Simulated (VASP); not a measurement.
Crystal: BiP (rocksalt type).

```
Bi P
1.0
     0.00000    2.65163    2.65163
     2.65163    0.00000    2.65163
     2.65163    2.65163    0.00000
Bi P
1 1
Direct
  0.00000 0.00000 0.00000
  0.50000 0.50000 0.50000
```

* Program: VASP 6.6.1
* Task: relaxation of cell and atoms
* Functional: LDA
* Potentials or basis: VASP PAW LDA potentials, release 64 (Bi_d, P)
* Cutoff: 500 eV
* k mesh: 13 × 13 × 13
* Occupations: fermi-dirac, width 0.05 eV
* Spin: no spin polarisation

At the start: pressure 31.3 GPa; volume 18.64 Å³/atom.

How do energy, volume and symmetry change on relaxing?

Over 22 steps the energy falls by 396.0 meV/atom and the volume is 23.60 Å³/atom (+26.6 %); space group Fm-3m (No. 225, to 0.1 Å) before and after.

Step by step:
```csv
step,energy change (eV),largest force (eV/Å),pressure (GPa),volume (Å³)
1,0.0000,0.0000,31.32,37.29
2,-0.1604,0.0000,-12.10,60.62
3,-0.7912,0.0000,-0.64,47.58
4,-0.7919,0.0000,-0.14,47.30
5,-0.7919,0.0000,0.23,47.08
6,-0.7919,0.0000,0.22,47.08
7,-0.7919,0.0000,0.22,47.09
8,-0.7919,0.0000,0.21,47.09
9,-0.7919,0.0000,0.21,47.09
10,-0.7919,0.0000,0.21,47.09
11,-0.7919,0.0000,0.21,47.09
12,-0.7919,0.0000,0.21,47.09
13,-0.7919,0.0000,0.20,47.09
14,-0.7919,0.0000,0.20,47.09
15,-0.7919,0.0000,0.20,47.10
16,-0.7919,0.0000,0.18,47.11
17,-0.7919,0.0000,0.16,47.13
18,-0.7919,0.0000,0.05,47.18
19,-0.7919,0.0000,0.04,47.20
20,-0.7919,0.0000,-0.05,47.24
21,-0.7919,0.0000,-0.05,47.22
22,-0.7919,0.0000,-0.02,47.21
```

Final structure:
```xyz
2
Lattice="0.0000 2.8685 2.8685 2.8685 0.0000 2.8685 2.8685 2.8685 0.0000" Properties=species:S:1:pos:R:3 pbc="T T T"
Bi    0.0000    0.0000    0.0000
P     2.8685    2.8685    2.8685
```

Caveat: the volume moved by over 15 % at a fixed basis, so the end points are rough.

The LDA cell relaxation behind this (2 atoms in its input) took 4.8 min (wall time) on one MPI rank of Intel Xeon 8481C. Launch command: `mpirun -np 1 vasp_std > vasp.out`. The host was shared with other jobs.
